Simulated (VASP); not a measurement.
# ScAlN2 (P3m1) in VASP: settings compared, part 2 of 2

VASP 6.6.1. Earlier steps stand in the parts before.

## (4) Single point, PBE

INCAR reads:

```
SYSTEM = ScAlN2
PREC = Accurate ; ENCUT = 600
EDIFF = 1E-6 ; ISMEAR = 0
SIGMA = 0.01 ; LREAL = .False.
LASPH = .True. ; NELM = 120
ALGO = Normal ; ISIF = 2
LWAVE = .False. ; LCHARG = .True.
GGA = PE ; LELF = .True.
LVHAR = .True. ; NBANDS = 20
GGA_COMPAT = .False.
```

KPOINTS reads:

```
regular mesh
0
Gamma
  6 6 4
  0 0 0
```

POSCAR reads:

```
ScAlN2
1.0
    3.3222976074      0.0000000000      0.0000000000
   -1.6611488037      2.8771941269      0.0000000000
    0.0000000000      0.0000000000      5.1666431235
Al Sc N
1 1 2
Direct
    0.3333333333      0.6666666667     -0.0010057897
    0.6666666667      0.3333333333      0.4856997081
    0.3333333333      0.6666666667      0.3620601101
    0.6666666667      0.3333333333      0.9032459716
```

Potentials or basis: VASP PAW PBE potentials, release 64 (Al, Sc_sv, N).

Run with:

```bash
> cat potpaw_PBE.64/Al/POTCAR potpaw_PBE.64/Sc_sv/POTCAR potpaw_PBE.64/N/POTCAR > POTCAR
> mpirun -np 1 vasp_std > vasp.out
```

OUTCAR:

```text
SYSTEM = ScAlN2
   PREC = Accurate
   ENCUT = 600
   EDIFF = 1E-6
   ISMEAR = 0
   LREAL = .False.
   LASPH = .True.
   NELM = 120
   ISIF = 2
   GGA = PE

 ion  position               nearest neighbor table
   1  0.333  0.667  0.999-   3 1.88   4 1.98   4 1.98   4 1.98   2 3.16   2 3.16   2 3.16   2 3.27
                             2 3.27   2 3.27
   2  0.667  0.333  0.486-   3 2.02   3 2.02   3 2.02   4 2.16   1 3.16   1 3.16   1 3.16   1 3.27
                             1 3.27   1 3.27
   3  0.333  0.667  0.362-   1 1.88   2 2.02   2 2.02   2 2.02
   4  0.667  0.333  0.903-   1 1.98   1 1.98   1 1.98   2 2.16

  LATTYP: Found a hexagonal cell.
 ALAT       =     3.3222976074
 C/A-ratio  =     1.5551415719

  Lattice vectors:

 A1 = (   3.3222976074,   0.0000000000,   0.0000000000)
 A2 = (  -1.6611488037,   2.8771941269,   0.0000000000)
 A3 = (   0.0000000000,   0.0000000000,   5.1666431235)

Analysis of symmetry for initial positions (statically):
=====================================================================
 Subroutine PRICEL returns:
 Original cell was already a primitive cell.

 Routine SETGRP: Setting up the symmetry group for a
 hexagonal supercell.

 Subroutine GETGRP returns: Found  6 space group operations
 (whereof  6 operations were pure point group operations)
 out of a pool of 24 trial point group operations.

The static configuration has the point symmetry C_3v.

Analysis of symmetry for dynamics (positions and initial velocities):
=====================================================================
 Subroutine PRICEL returns:
 Original cell was already a primitive cell.

 Routine SETGRP: Setting up the symmetry group for a
 hexagonal supercell.

 Subroutine GETGRP returns: Found  6 space group operations
 (whereof  6 operations were pure point group operations)
 out of a pool of 24 trial point group operations.

The dynamic configuration has the point symmetry C_3v.

[... 119 lines left out ...]
   IMIX   =      4    mixing-type and parameters
     AMIX     =   0.40;   BMIX     =  1.00
     AMIX_MAG =   1.60;   BMIX_MAG =  1.00
  volume/ion in A,a.u.               =      12.35        83.32
  Fermi-wavevector in a.u.,A,eV,Ry     =   1.287083  2.432234 22.539172  1.656582
  Thomas-Fermi vector in A             =   2.419119
   LORBIT       =      0    0 simple, 1 ext, 2 COOP (PROOUT), +10 PAW based schemes
   GGA     = PE    functional components
   LHFCALC =     F    Hartree Fock is set to
   AEXX    =    0.0000 exact exchange contribution
   IVDW    =     0    specifies the selected vdW correction
   LEPSILON=     F    determine dielectric tensor
   LRPA    =     F    only Hartree local field effects (RPA)
 non-spin polarized calculation
 Gauss-broadening in eV      SIGMA  =   0.01
  energy-cutoff  :      600.00
  volume of cell :       49.39
 maximum number of plane-waves:      1701
 NGX is ok and might be reduce to    28
   NGX = 13   NGY = 13   NGZ = 21

 number of electron      24.0000000 magnetization

 Free energy of the ion-electron system (eV)
  ---------------------------------------------------
  ext. energy  EPLUGINS =         0.00000000
  ---------------------------------------------------
  free energy    TOTEN  =       -32.38402480 eV

  energy without entropy =      -32.38402480  energy(sigma->0) =      -32.38402480

 E-fermi :   4.2632     XC(G=0): -10.6881

 val. band max:        4.1964072362   @ k =   0.3333   0.3333   0.5000
 cond. band min:       7.3987080266   @ k =   0.3333   0.3333   0.5000
 fundamental gap:      3.2023007904
 Fermi energy:         4.2631541591

 k-point     1 :       0.0000    0.0000    0.0000
  band No.  band energies     occupation
      1     -42.5960      2.00000
      2     -21.3779      2.00000
      3     -21.1717      2.00000
      4     -21.1717      2.00000
      5      -9.5121      2.00000
      6      -7.6648      2.00000
[... 541 lines left out ...]
     19      12.8240      0.00000
     20      15.0292      0.00000

------------------------ aborting loop because EDIFF is reached ----------------------------------------

  FORCE on cell =-STRESS in cart. coord.  units (eV):
  Direction    XX          YY          ZZ          XY          YZ          ZX
  --------------------------------------------------------------------------------------
  -------------------------------------------------------------------------------------
  Total        0.9371340      0.9371340      0.9334778      0.0000000     -0.0000000      0.0000000
  in kB       30.4015770     30.4015770     30.2829674      0.0000000     -0.0000000      0.0000000
  external PRESSURE =      30.3620405 kB  Pullay stress =       0.0000000 kB

 VOLUME and BASIS-vectors are now :
 -----------------------------------------------------------------------------
  energy-cutoff  :      600.00
  volume of cell :       49.39
      direct lattice vectors                 reciprocal lattice vectors
     3.322297607  0.000000000  0.000000000     0.300996515  0.173780419  0.000000000
    -1.661148804  2.877194127  0.000000000     0.000000000  0.347560837  0.000000000
     0.000000000  0.000000000  5.166643124     0.000000000  0.000000000  0.193549269

 POSITION                                       TOTAL-FORCE (eV/Angst)
 -----------------------------------------------------------------------------------
     -0.00000      1.91813      5.16145        -0.000000     -0.000000     -0.128685
      1.66115      0.95906      2.50944         0.000000      0.000000      0.078961
     -0.00000      1.91813      1.87064        -0.000000     -0.000000      0.052867
      1.66115      0.95906      4.66675        -0.000000     -0.000000     -0.003143
 -----------------------------------------------------------------------------------
    total drift:                               -0.000000      0.000000     -0.000678

  FREE ENERGIE OF THE ION-ELECTRON SYSTEM (eV)
  ---------------------------------------------------
  free  energy   TOTEN  =       -32.3840248028 eV

  energy  without entropy=      -32.3840248028  energy(sigma->0) =      -32.38402480
```

OSZICAR:

```text
N       E                     dE             d eps       ncg     rms          rms(c)
DAV:   1     0.261486460831E+03    0.26149E+03   -0.12910E+04   960   0.136E+03
DAV:   2    -0.100179905674E+02   -0.27150E+03   -0.26249E+03   992   0.404E+02
DAV:   3    -0.390790701194E+02   -0.29061E+02   -0.28394E+02  1420   0.124E+02
DAV:   4    -0.400077951483E+02   -0.92873E+00   -0.92661E+00  1476   0.240E+01
DAV:   5    -0.400138069170E+02   -0.60118E-02   -0.60107E-02  1152   0.175E+00    0.191E+01
DAV:   6    -0.324416950183E+02    0.75721E+01   -0.34438E+01  1596   0.494E+01    0.736E+00
DAV:   7    -0.324213360707E+02    0.20359E-01   -0.17199E+00  1416   0.125E+01    0.531E+00
DAV:   8    -0.323874232146E+02    0.33913E-01   -0.21087E-01  1524   0.512E+00    0.597E-01
DAV:   9    -0.323846324474E+02    0.27908E-02   -0.10358E-02  1512   0.121E+00    0.467E-01
DAV:  10    -0.323842085487E+02    0.42390E-03   -0.12898E-02  1516   0.112E+00    0.172E-01
DAV:  11    -0.323840296853E+02    0.17886E-03   -0.10459E-03  1344   0.256E-01    0.652E-02
DAV:  12    -0.323840225867E+02    0.70986E-05   -0.18997E-04  1528   0.144E-01    0.105E-02
DAV:  13    -0.323840242323E+02   -0.16456E-05   -0.96435E-06  1420   0.313E-02    0.496E-03
DAV:  14    -0.323840248028E+02   -0.57053E-06   -0.85156E-07   852   0.883E-03
   1 F= -.32384025E+02 E0= -.32384025E+02  d E =-.351249E-23
```

Wall time 28 s (1 thread of AMD EPYC 7R13 (Zen 3), shared host); peak memory 0.16 GiB.

What came out:

* Free energy: -32.3840 eV
* Pressure: 3.0 GPa
* Largest force: 0.129 eV/Å
* Band gap on the k mesh: 3.20 eV

Forces in eV/Å, atoms in the order of the input:
```
Al   0.000  0.000 -0.129
Sc   0.000  0.000  0.079
N    0.000  0.000  0.053
N    0.000  0.000 -0.003
```

Levels at points of the mesh, in eV from the valence-band top:
```tsv
k point	band 9	band 10	band 11	band 12	band 13	band 14	band 15	band 16
(0.00, 0.00, 0.00)	-1.50	-0.62	-0.62	-0.33	3.26	5.03	5.03	6.72
(0.50, 0.00, 0.00)	-1.91	-1.51	-0.54	-0.26	3.68	4.89	5.57	5.59
(0.00, 0.00, 0.50)	-1.56	-1.43	-0.61	-0.61	4.85	5.36	5.36	6.15
(0.50, 0.00, 0.50)	-1.77	-1.70	-0.27	-0.23	3.78	4.80	5.60	5.81
```

Caveat: the cell stands under pressure. A k mesh can miss the band edges.
